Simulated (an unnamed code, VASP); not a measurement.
## One calculation of Mo, two programs

```xyz
2
Lattice="-1.5647 1.5647 1.5647 1.5647 -1.5647 1.5647 3.1293 3.1293 0.0000" Properties=species:S:1:pos:R:3 pbc="T T T"
Mo    0.0530   -0.0530    0.0000
Mo    1.5116    1.6177    1.5647
```

Change from the starting cell: mode 5 (197.0 1/cm) frozen in, largest displacement +0.075 Å.

Alike in both runs: task single point; functional PBEsol; k mesh 24 × 24 × 14; occupations gaussian, width 0.15 eV; no spin polarisation.

|  | VASP | unnamed code |
| --- | --- | --- |
| version | VASP 6.6.1 | unnamed code |
| potentials or method | VASP PAW PBE potentials, release 64 (Mo_sv) | scalar-relativistic, plane waves, PAW |
| plane-wave cutoff (eV) | 520 | 420 |
| valence electrons in the cell | 28 | 28 |

VASP gave:

* gap on the k mesh at the Fermi level (eV): none
* pressure (GPa): 1.1
* traceless stress, the component that is largest in VASP (GPa): 1.61
* rms of the force components (eV/Å): 0.559

Task: Which values does the unnamed code return?

Result: gap on the k mesh at the Fermi level (eV): none; pressure (GPa): 0.5; traceless stress, the component that is largest in VASP (GPa): 1.62; rms of the force components (eV/Å): 0.560.

VASP's potentials were made for PBE, not for PBEsol. Atom by atom the forces differ by 0.001 eV/Å (rms over components). A gap of «none» marks a metal or a gap that the smearing closes.

Time and hardware:

- unnamed code: 17 s of wall time on 2 threads of an Arm Neoverse V1, started by `dft run input.yaml --threads 2 --pin off --max-ram 5120MiB --backend cpu --events-out ev --progress --plain --runs-dir out`.

Each run was timed once on a shared host, so it is rough. A run may also have computed things that aren't shown. The unnamed code was a development build.
